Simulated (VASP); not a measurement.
# VO2: relaxation of shape and atoms at fixed volume with PBE

The system is VO2.

```
V O
1.0
     4.67824    0.00000    0.00000
     0.00000    4.67824    0.00000
     0.00000    0.00000    2.80810
V O
2 4
Direct
  0.00000 0.00000 0.00000
  0.50000 0.50000 0.50000
  0.29967 0.29967 0.00000
  0.20033 0.79967 0.50000
  0.70033 0.70033 0.00000
  0.79967 0.20033 0.50000
```

```json
{
 "Program": "VASP 6.6.1",
 "Task": "relaxation of shape and atoms at fixed volume",
 "Functional": "PBE",
 "Potentials or basis": "VASP PAW PBE potentials, release 64 (V_sv, O)",
 "Cutoff": "600 eV",
 "k mesh": "6 × 6 × 10",
 "Occupations": "gaussian, width 0.05 eV",
 "Spin": "no spin polarisation",
 "Dipole correction": "no",
 "Further INCAR settings": "ALGO = Normal; EDIFF = 1e-07; IBRION = 2; EDIFFG = -0.01; NSW = 60; ISIF = 4"
}
```

| Quantity | Value |
| --- | --- |
| Energy gained by relaxing | 0.1 meV/atom |
| Ionic steps | 3 |
| Pressure after relaxing | -7.6 GPa |
| Band gap on the k mesh | zero (bands 25 and 26 overlap by 1.26 eV) |

Stress tensor (GPa, compression positive):
```
-7.68  0.00  0.00
 0.00 -7.68  0.00
 0.00  0.00 -7.49
```

The path:
```
step  energy change (eV)  largest force (eV/Å)  pressure (GPa)  volume (Å³)
   1              0.0000                0.0739           -7.93        61.46
   2             -0.0007                0.0195           -7.70        61.46
   3             -0.0007                0.0017           -7.62        61.46
```

Final structure:
```xyz
6
Lattice="4.6796 0.0000 0.0000 0.0000 4.6796 0.0000 0.0000 0.0000 2.8064" Properties=species:S:1:pos:R:3 pbc="T T T"
V     0.0000    0.0000    0.0000
V     2.3398    2.3398    1.4032
O     1.4056    1.4056    0.0000
O     0.9342    3.7454    1.4032
O     3.2740    3.2740    0.0000
O     3.7454    0.9342    1.4032
```

Levels at points of the mesh, in eV from the Fermi level:
| k point | band 22 | band 23 | band 24 | band 25 | band 26 | band 27 | band 28 | band 29 |
| --- | --- | --- | --- | --- | --- | --- | --- | --- |
| (0.00, 0.00, 0.00) | -2.17 | -2.15 | -1.79 | -0.65 | -0.63 | 0.06 | 0.06 | 0.19 |
| (0.50, 0.00, 0.00) | -3.04 | -2.41 | -2.41 | -0.06 | -0.06 | 0.53 | 0.53 | 1.25 |
| (0.50, 0.50, 0.00) | -2.95 | -2.71 | -2.71 | -0.70 | -0.70 | 0.07 | 0.07 | 1.56 |
| (0.00, 0.00, 0.50) | -3.85 | -3.29 | -3.29 | 0.57 | 0.57 | 1.04 | 1.04 | 1.07 |
| (0.50, 0.00, 0.50) | -3.83 | -2.67 | -2.67 | -0.50 | -0.50 | 0.99 | 0.99 | 1.35 |
| (0.50, 0.50, 0.50) | -2.95 | -2.48 | -2.48 | 0.29 | 0.29 | 0.59 | 0.59 | 1.04 |

Wall time 3.2 min on 1 thread of Oxide Virtual Turin-like Processor, with other jobs on the host, peak memory 0.23 GiB.

Caveat: the run has no spin polarisation; semilocal functionals often make such compounds metallic where correlation or magnetic order opens a gap, which also shifts bond lengths. With open d or f shells a metallic result of PBE can be an artefact of self-interaction; +U or a hybrid may open a gap.
